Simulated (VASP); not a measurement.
Set up this calculation in VASP 6.6.1, as the native input.

```yaml
Task: single point
Functional: r2SCAN
Potentials_or_basis: VASP PAW PBE potentials, release 64 (Na_pv)
Cutoff: 550 eV
k_mesh: 1 × 1 × 1
Occupations: fermi-dirac, width 0.01 eV
Spin: collinear spin
Starting_moments: "[1.0] μB"
Dipole_correction: no
Further_INCAR_settings: ALGO = Normal; EDIFF = 1e-06; NBANDS = 14
```

Na:

```
CELL_PARAMETERS angstrom
9.00000 0.00000 0.00000
0.00000 9.50000 0.00000
0.00000 0.00000 10.00000
ATOMIC_POSITIONS crystal
Na 0.50000 0.50000 0.50000
```

One way to write it, as run:

POSCAR

```
Na
1.0
    9.0000000000      0.0000000000      0.0000000000
    0.0000000000      9.5000000000      0.0000000000
    0.0000000000      0.0000000000     10.0000000000
Na
1
Direct
    0.5000000000      0.5000000000      0.5000000000
```

INCAR.step1

```
SYSTEM = Na
PREC = Accurate ; ENCUT = 550
ISMEAR = -1 ; SIGMA = 0.01
LREAL = .False. ; LASPH = .True.
NELM = 200 ; ISPIN = 2
MAGMOM = 1 ; NBANDS = 14
GGA = PE ; ALGO = Normal
EDIFF = 1E-5 ; LWAVE = .True.
LCHARG = .False. ; GGA_COMPAT = .False.
```

INCAR.step2

```
SYSTEM = Na
PREC = Accurate ; ENCUT = 550
EDIFF = 1E-6 ; ISMEAR = -1
SIGMA = 0.01 ; LREAL = .False.
LASPH = .True. ; NELM = 200
ALGO = Normal ; ISIF = 2
LWAVE = .False. ; LCHARG = .False.
ISPIN = 2 ; MAGMOM = 1
LORBIT = 11 ; METAGGA = R2SCAN
LMIXTAU = .True. ; NBANDS = 14
ISTART = 1 ; GGA_COMPAT = .False.
```

KPOINTS

```
Automatic mesh
0
Gamma
  1 1 1
  0 0 0
```

Potentials or basis: VASP PAW PBE potentials, release 64 (Na_pv).

Run with:

```console
$ cat potpaw_PBE.64/Na_pv/POTCAR > POTCAR
$ cp INCAR.step1 INCAR
$ mpirun -np 1 vasp_gam > vasp.out
$ cp INCAR.step2 INCAR
$ mpirun -np 1 vasp_gam > vasp.out
```

Results of the run:

```
Pressure                                              : 0.0 GPa
Net moment                                            : 1.00 μB per cell
Site moments                                          : Na +0.10 μB
Valence electrons inside the program's atomic spheres : Na 6.05
```

Caveat: the nearest neighbours stand farther apart than a usual bond; the PAW data sets were made with another functional, which shifts forces and pressure a little.

Wall time 5.2 min on 1 thread of AMD EPYC 7R13 Processor (Zen 3), with other jobs on the host, peak memory 1.4 GiB.
